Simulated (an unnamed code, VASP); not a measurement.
**One calculation of InO2, two programs**

Contents of POSCAR:

```
InO2
1.0
    1.5594108891      0.9003262966      4.7098198025
   -1.5594108891      0.9003262966      4.7098198025
    0.0000000000     -1.8006525932      4.7098198025
In O
1 2
Direct
    0.0000000000      0.0000000000      0.0000000000
    0.7500000000      0.7500000000      0.7500000000
    0.2500000000      0.2500000000      0.2500000000
```

File INCAR.step1:

```
SYSTEM = InO2
ALGO = Normal
EDIFF = 1E-5
EDIFFG = -0.005
ENCUT = 660
GGA = PE
GGA_COMPAT = .FALSE.
IBRION = 2
ISIF = 3
ISMEAR = 0
ISPIN = 2
LASPH = .TRUE.
LCHARG = .FALSE.
LREAL = .FALSE.
LWAVE = .TRUE.
MAGMOM = 0 0.54 0.54
NELM = 200
NELMIN = 4
NSW = 100
PREC = Accurate
SIGMA = 0.1
```

INCAR.step2

```
SYSTEM = InO2
ALGO = Normal
EDIFF = 1E-7
EDIFFG = -0.04
ENCUT = 660
GGA_COMPAT = .FALSE.
IBRION = 2
ISIF = 3
ISMEAR = 0
ISPIN = 2
ISTART = 1
LASPH = .TRUE.
LCHARG = .FALSE.
LMIXTAU = .TRUE.
LORBIT = 11
LREAL = .FALSE.
LWAVE = .FALSE.
MAGMOM = 0 0.54 0.54
METAGGA = R2SCAN
NELM = 200
NELMIN = 4
NSW = 90
PREC = Accurate
SIGMA = 0.1
```

File KPOINTS:

```
k-points
0
G
  6 6 6
  0 0 0
```

Input for the unnamed code:

```yaml
crystal:
  lattice:
    - [1.5594108891, 0.9003262966, 4.7098198025]
    - [-1.5594108891, 0.9003262966, 4.7098198025]
    - [0.0, -1.8006525932, 4.7098198025]
  atoms:
    - { symbol: In, position: [0.0, 0.0, 0.0] }
    - { symbol: O, position: [0.75, 0.75, 0.75], spin: 0.54 }
    - { symbol: O, position: [0.25, 0.25, 0.25], spin: 0.54 }
basis:
  ecutwfc: 500
kpoints:
  mp_grid: { grid: [6, 6, 6] }
hamiltonian:
  xc: r2scan
scf:
  occupations: { method: gaussian, width: 0.1 }
  lower_state_search: "off"
output:
  forces: true
  stress: true
  eigenvalues: true
  populations: true
magnetization:
  spin_polarized: true
relax:
  adjacent_minimum: "off"
  f_tol: 0.04
  max_steps: 70
  cell: { stress_tol: 0.4 }
```

Alike in both runs: task relaxation of cell and atoms; functional r2SCAN; k mesh 6 × 6 × 6; occupations gaussian, width 0.1 eV; collinear spin.

|  | VASP | unnamed code |
| --- | --- | --- |
| version | VASP 6.6.1 | unnamed code |
| potentials or method | VASP PAW PBE potentials, release 64 (In_d, O), cutoff 660 eV | scalar-relativistic, plane waves, PAW |
| valence electrons in the cell | 25 | 25 |

```csv
,VASP,unnamed code,unnamed code less VASP
"gap on the k mesh at the Fermi level, each at its own relaxed structure (eV)",none,none,-
net moment per atom (μB),0.33,0.33,0.000
size of the moment on the site where the two differ most (μB),0.06,0.01,-0.053
relaxed volume (Å³/atom),11.83,11.76,-0.075
relaxed length of the cell vector where the two differ most in proportion (Å),3.679,3.689,+0.0103
```

VASP's potentials were made for PBE, not for r2SCAN. Site moments also hang on the region over which each program counts them. A gap of «none» marks a metal or a gap that the smearing closes.

The k mesh is coarse, so the values compare programs but aren't converged.

How long it took:

- unnamed code: 64 s of wall time on 1 thread of an Intel Xeon 6975P-C (Granite Rapids), started by `dft run input.yaml --threads 1 --pin off --max-ram 2560MiB --backend cpu --events-out ev --progress --plain --runs-dir out`.

Each run was timed once on a host shared with other jobs, which can slow it. The unnamed code's time covers its whole relaxation, of 13 steps. The unnamed code was a development build. These times show the scale of the cost.
